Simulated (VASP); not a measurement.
# TaSi2 (P6_422) in VASP: notebook

Runs on TaSi2. Level: PBE. Tasks: single point.

Program: VASP 6.6.1. These are calculated values, not measurements. Logs are shortened: lines on timing, memory, paths and dates and some standing lists are left out, and cuts for length are marked.

## 1. The cell of the first run

The structure is hexagonal, space group P6_422 (No. 181). Conventional cell: a = 4.784 Å, b = 4.784 Å, c = 6.701 Å, α = 90.00°, β = 90.00°, γ = 120.00°. Within 3.5 Å of Ta (site symmetry 222) lie 10 Si at 2.64 to 2.82 Å and 4 Ta at 3.27 Å. Si (site symmetry 2) has 9 Si at 2.60 to 3.35 Å and 5 Ta at 2.64 to 2.82 Å within 3.4 Å.

## 2. Single point, PBE (z stretched by +2 %, then relaxed in part)

The input, INCAR:

```
PREC = Accurate ; ENCUT = 520
EDIFF = 1E-6 ; ISMEAR = -1
SIGMA = 0.05 ; LREAL = False
LASPH = True ; NELM = 60
ALGO = Normal ; ISIF = 2
LWAVE = False ; LCHARG = False
GGA = PE ; NBANDS = 38
```

The input, KPOINTS:

```
Automatic mesh
0
Gamma
  11 11 7
```

The input, POSCAR:

```
TaSi2
1.0
    4.7839004637      0.0000000000      0.0000000000
   -2.3919502318      4.1429793307      0.0000000000
    0.0000000000      0.0000000000      6.7014000000
Ta Si
3 6
Direct
    0.5000000000      0.0000000000      0.0000000000
    0.5000000000      0.5000000000      0.6666666667
    0.0000000000      0.5000000000      0.3333333333
    0.1595340946      0.3190681893      0.0000000000
    0.8404659054      0.1595340946      0.6666666667
    0.6809318107      0.8404659054      0.3333333333
    0.8404659054      0.6809318107      0.0000000000
    0.1595340946      0.8404659054      0.6666666667
    0.3190681893      0.1595340946      0.3333333333
```

Potentials or basis: VASP PAW PBE potentials, release 64 (Ta_pv, Si).

Command:

```console
cat potpaw_PBE.64/Ta_pv/POTCAR potpaw_PBE.64/Si/POTCAR > POTCAR
mpirun -np 1 vasp_std > vasp.out
```

OUTCAR:

```text
PREC = Accurate
   ENCUT = 520
   EDIFF = 1E-6
   ISMEAR = -1
   LREAL = False
   LASPH = True
   NELM = 60
   ISIF = 2
   GGA = PE

 ion  position               nearest neighbor table
   1  0.500  0.000  0.000-   6 2.64   9 2.64   8 2.64   5 2.64   4 2.73   7 2.73   7 2.73   4 2.73
                             4 2.82   7 2.82   2 3.27   2 3.27   3 3.27   3 3.27
   2  0.500  0.500  0.667-   4 2.64   7 2.64   6 2.64   9 2.64   5 2.73   8 2.73   8 2.73   5 2.73
                             8 2.82   5 2.82   1 3.27   1 3.27   3 3.27   3 3.27
   3  0.000  0.500  0.333-   4 2.64   7 2.64   5 2.64   8 2.64   9 2.73   6 2.73   9 2.73   6 2.73
                             6 2.82   9 2.82   1 3.27   1 3.27   2 3.27   2 3.27
   4  0.160  0.319  0.000-   5 2.60   9 2.60   3 2.64   2 2.64   7 2.64   1 2.73   1 2.73   1 2.82
                             7 2.82   7 2.82
   5  0.840  0.160  0.667-   4 2.60   6 2.60   1 2.64   3 2.64   8 2.64   2 2.73   2 2.73   2 2.82
                             8 2.82   8 2.82
   6  0.681  0.840  0.333-   7 2.60   5 2.60   1 2.64   2 2.64   9 2.64   3 2.73   3 2.73   3 2.82
                             9 2.82   9 2.82
   7  0.840  0.681  0.000-   8 2.60   6 2.60   3 2.64   2 2.64   4 2.64   1 2.73   1 2.73   1 2.82
                             4 2.82   4 2.82
   8  0.160  0.840  0.667-   7 2.60   9 2.60   1 2.64   3 2.64   5 2.64   2 2.73   2 2.73   2 2.82
                             5 2.82   5 2.82
   9  0.319  0.160  0.333-   4 2.60   8 2.60   1 2.64   2 2.64   6 2.64   3 2.73   3 2.73   3 2.82
                             6 2.82   6 2.82

  LATTYP: Found a hexagonal cell.
 ALAT       =     4.7839004637
 C/A-ratio  =     1.4008234600

  Lattice vectors:

 A1 = (   4.7839004637,   0.0000000000,   0.0000000000)
 A2 = (  -2.3919502318,   4.1429793307,   0.0000000000)
 A3 = (   0.0000000000,   0.0000000000,   6.7014000000)

Analysis of symmetry for initial positions (statically):
=====================================================================
 Subroutine PRICEL returns:
 Original cell was already a primitive cell.

 Routine SETGRP: Setting up the symmetry group for a
 hexagonal supercell.

 Subroutine GETGRP returns: Found 12 space group operations
 (whereof  4 operations were pure point group operations)
 out of a pool of 24 trial point group operations.

The static configuration has the point symmetry D_2 .
 The point group associated with its full space group is D_6 .

Analysis of symmetry for dynamics (positions and initial velocities):
=====================================================================
 Subroutine PRICEL returns:
 Original cell was already a primitive cell.

 Routine SETGRP: Setting up the symmetry group for a
 hexagonal supercell.

 Subroutine GETGRP returns: Found 12 space group operations
[... 130 lines left out ...]
   NUPDOWN=      -1.0000    fix difference up-down
   EMIN   =  10.00;   EMAX   =-10.00  energy-range for DOS
   EFERMI =   0.00;   METHOD = LEGACY
   ISMEAR =    -1;   SIGMA  =   0.05  broadening in eV -4-tet -1-fermi 0-gaus
   EFERMI_NEDOS =   21; number of points for ismear=-14 and -15
   IALGO  =     38    algorithm
   IMIX   =      4    mixing-type and parameters
     AMIX     =   0.40;   BMIX     =  1.00
     AMIX_MAG =   1.60;   BMIX_MAG =  1.00
  volume/ion in A,a.u.               =      14.76        99.59
  Fermi-wavevector in a.u.,A,eV,Ry     =   1.234846  2.333521 20.746787  1.524846
  Thomas-Fermi vector in A             =   2.369520
   LORBIT       =      0    0 simple, 1 ext, 2 COOP (PROOUT), +10 PAW based schemes
   GGA     = PE    functional components
   LHFCALC =     F    Hartree Fock is set to
   AEXX    =    0.0000 exact exchange contribution
   IVDW    =     0    specifies the selected vdW correction
   LEPSILON=     F    determine dielectric tensor
   LRPA    =     F    only Hartree local field effects (RPA)
 non-spin polarized calculation
  energy-cutoff  :      520.00
  volume of cell :      132.82
 maximum number of plane-waves:      3631
 NGX is ok and might be reduce to    36

 number of electron      57.0000004 magnetization

 Free energy of the ion-electron system (eV)
  ---------------------------------------------------
  ext. energy  EPLUGINS =         0.00000000
  ---------------------------------------------------
  free energy    TOTEN  =       -72.23922243 eV

  energy without entropy =      -72.21106281  energy(sigma->0) =      -72.22514262

 E-fermi :   9.1463     XC(G=0): -11.9872

 val. band max:        9.1362045860   @ k =   0.3636  -0.0000   0.4286
 cond. band min:       9.1589347044   @ k =   0.3636  -0.0000   0.0000
 fundamental gap:      0.0227301184
 Fermi energy:         9.1462732190

 k-point     1 :       0.0000    0.0000    0.0000
  band No.  band energies     occupation
      1     -25.2816      2.00000
      2     -25.2816      2.00000
      3     -25.2653      2.00000
      4     -25.1985      2.00000
      5     -25.1985      2.00000
      6     -25.1316      2.00000
[... 973 lines left out ...]
     37      12.7647      0.00000
     38      12.9689      0.00000

 [... further k-points ...]

------------------------ aborting loop because EDIFF is reached ----------------------------------------

  FORCE on cell =-STRESS in cart. coord.  units (eV):
  Direction    XX          YY          ZZ          XY          YZ          ZX
  --------------------------------------------------------------------------------------
  -------------------------------------------------------------------------------------
  Total        0.4579693      0.4579693     -4.6783340      0.0000000      0.0000000      0.0000000
  in kB        5.5244181      5.5244181    -56.4340693      0.0000000      0.0000000      0.0000000
  external PRESSURE =     -15.1284111 kB  Pullay stress =       0.0000000 kB

 VOLUME and BASIS-vectors are now :
 -----------------------------------------------------------------------------
  energy-cutoff  :      520.00
  volume of cell :      132.82
      direct lattice vectors                 reciprocal lattice vectors
     4.783900464  0.000000000  0.000000000     0.209034450  0.120686096  0.000000000
    -2.391950232  4.142979331  0.000000000     0.000000000  0.241372191  0.000000000
     0.000000000  0.000000000  6.701400000     0.000000000  0.000000000  0.149222551

 POSITION                                       TOTAL-FORCE (eV/Angst)
 -----------------------------------------------------------------------------------
      2.39195      0.00000      0.00000        -0.000000     -0.000000      0.000000
      1.19598      2.07149      4.46760         0.000000     -0.000000     -0.000000
     -1.19598      2.07149      2.23380        -0.000000     -0.000000     -0.000000
     -0.00000      1.32189      0.00000        -0.000000     -0.007049      0.000000
      3.63911      0.66095      4.46760         0.006105     -0.003524      0.000000
      1.24716      3.48203      2.23380         0.006105      0.003524      0.000000
      2.39195      2.82109      0.00000         0.000000      0.007049      0.000000
     -1.24716      3.48203      4.46760        -0.006105      0.003524      0.000000
      1.14479      0.66095      2.23380        -0.006105     -0.003524      0.000000
 -----------------------------------------------------------------------------------
    total drift:                               -0.000000     -0.000000     -0.000000

  FREE ENERGIE OF THE ION-ELECTRON SYSTEM (eV)
  ---------------------------------------------------
  free  energy   TOTEN  =       -72.2392224296 eV

  energy  without entropy=      -72.2110628079  energy(sigma->0) =      -72.22514262
```

OSZICAR:

```text
N       E                     dE             d eps       ncg     rms          rms(c)
DAV:   1     0.381034827490E+03    0.38103E+03   -0.28057E+04  4872   0.141E+03
DAV:   2    -0.552622666537E+02   -0.43630E+03   -0.42444E+03  5574   0.358E+02
DAV:   3    -0.742663120729E+02   -0.19004E+02   -0.18623E+02  6192   0.655E+01
DAV:   4    -0.746214757477E+02   -0.35516E+00   -0.35325E+00  6136   0.883E+00
DAV:   5    -0.746267147397E+02   -0.52390E-02   -0.52345E-02  6054   0.113E+00    0.303E+01
DAV:   6    -0.724710560727E+02    0.21557E+01   -0.87621E+00  6264   0.133E+01    0.137E+01
DAV:   7    -0.722660011469E+02    0.20505E+00   -0.55843E-01  6072   0.364E+00    0.444E+00
DAV:   8    -0.722397927652E+02    0.26208E-01   -0.50472E-02  6274   0.109E+00    0.510E-01
DAV:   9    -0.722392668635E+02    0.52590E-03   -0.31461E-03  6320   0.277E-01    0.261E-01
DAV:  10    -0.722392433850E+02    0.23478E-04   -0.49114E-04  6034   0.135E-01    0.467E-02
DAV:  11    -0.722392251183E+02    0.18267E-04   -0.38279E-05  6176   0.340E-02    0.123E-02
DAV:  12    -0.722392232164E+02    0.19019E-05   -0.38225E-06  5296   0.103E-02    0.345E-03
DAV:  13    -0.722392224296E+02    0.78680E-06   -0.39085E-07  3608   0.325E-03
   1 F= -.72239222E+02 E0= -.72225143E+02  d E =-.281596E-01
```

stdout:

```text
POSCAR found type information on POSCAR TaSi
 POSCAR found :  2 types and       9 ions
 scaLAPACK will be used
 LDA part: xc-table for (Slater+PW92), standard interpolation
 POSCAR, INCAR and KPOINTS ok, starting setup
 FFT: planning ... GRIDC
 FFT: planning ... GRID_SOFT
 FFT: planning ... GRID
 WAVECAR not read
 entering main loop
```

Wall time 2.5 min (1 thread of Intel Xeon 6975P-C (Granite Rapids), shared host); peak memory 0.4 GiB.

What came out:

- Free energy: -72.2392 eV
- Pressure: -1.5 GPa
- Largest force: 0.007 eV/Å
- Band gap on the k mesh: zero (an odd number of electrons rules out a gap without spin polarisation)

Forces in eV/Å, atoms in the order of the input:
```
Ta   0.000  0.000  0.000
Ta   0.000  0.000  0.000
Ta   0.000  0.000  0.000
Si   0.000 -0.007  0.000
Si   0.006 -0.004  0.000
Si   0.006  0.004  0.000
Si   0.000  0.007  0.000
Si  -0.006  0.004  0.000
Si  -0.006 -0.004  0.000
```

Caveat: the cell differs from its parent crystal (z stretched by +2 %, then relaxed in part); the stress differs along the axes, from -6 to 1 GPa; spin-orbit coupling is left out, which moves the levels of the heavy elements; an odd number of electrons without spin polarisation forces a metal; a magnetic or distorted state may lie lower.

## 3. Single point, PBE (z stretched by +3 %, then relaxed in part)

The input, INCAR:

```
ALGO = Normal
EDIFF = 1E-7
ENCUT = 520
GGA = PE
ISIF = 2
ISMEAR = -1
LASPH = T
LCHARG = T
LELF = T
LREAL = F
LVHAR = T
LWAVE = F
NBANDS = 38
NELM = 80
PREC = Accurate
SIGMA = 0.05
```

The input, KPOINTS:

```
k-points
0
Gamma
  11 11 7
```

The input, POSCAR:

```
TaSi2
1.0
    4.7839004637      0.0000000000      0.0000000000
   -2.3919502318      4.1429793307      0.0000000000
    0.0000000000      0.0000000000      6.7671000000
Ta Si
3 6
Direct
    0.5000000000      0.0000000000      0.0000000000
    0.5000000000      0.5000000000      0.6666666667
    0.0000000000      0.5000000000      0.3333333333
    0.1598038371      0.3196076741      0.0000000000
    0.8401961629      0.1598038371      0.6666666667
    0.6803923259      0.8401961629      0.3333333333
    0.8401961629      0.6803923259      0.0000000000
    0.1598038371      0.8401961629      0.6666666667
    0.3196076741      0.1598038371      0.3333333333
```

Potentials or basis: VASP PAW PBE potentials, release 64 (Ta_pv, Si).

Command:

```console
cat potpaw_PBE.64/Ta_pv/POTCAR potpaw_PBE.64/Si/POTCAR > POTCAR
mpirun -np 1 vasp_std > vasp.out
```

It took 2.5 min on 1 thread of Intel Xeon 6975P-C (Granite Rapids), shared host; peak memory 0.39 GiB.

It converged, with:

```
Free energy            : -72.1777 eV
Pressure               : -3.3 GPa
Largest force          : 0.008 eV/Å
Band gap on the k mesh : zero (an odd number of electrons rules out a gap without spin polarisation)
```

Forces in eV/Å, atoms in the order of the input:
```
Ta   0.000  0.000  0.000
Ta   0.000  0.000  0.000
Ta   0.000  0.000  0.000
Si   0.000 -0.008  0.000
Si   0.007 -0.004  0.000
Si   0.007  0.004  0.000
Si   0.000  0.008  0.000
Si  -0.007  0.004  0.000
Si  -0.007 -0.004  0.000
```

Stress tensor (GPa, compression positive):
```
-0.29  0.00  0.00
 0.00 -0.29  0.00
 0.00  0.00 -9.46
```

Levels at points of the mesh, in eV from the Fermi level:
| k point | band 26 | band 27 | band 28 | band 29 | band 30 | band 31 | band 32 | band 33 |
| --- | --- | --- | --- | --- | --- | --- | --- | --- |
| (0.00, 0.00, 0.00) | -2.24 | -2.07 | -2.07 | -1.42 | 0.61 | 3.00 | 3.00 | 3.03 |

Caveat: the cell differs from its parent crystal (z stretched by +3 %, then relaxed in part); the stress differs along the axes, from -9 to -0 GPa; spin-orbit coupling is left out, which moves the levels of the heavy elements; an odd number of electrons without spin polarisation forces a metal; a magnetic or distorted state may lie lower.

The gap in the log of VASP goes by the Fermi energy; the results here count the filled bands.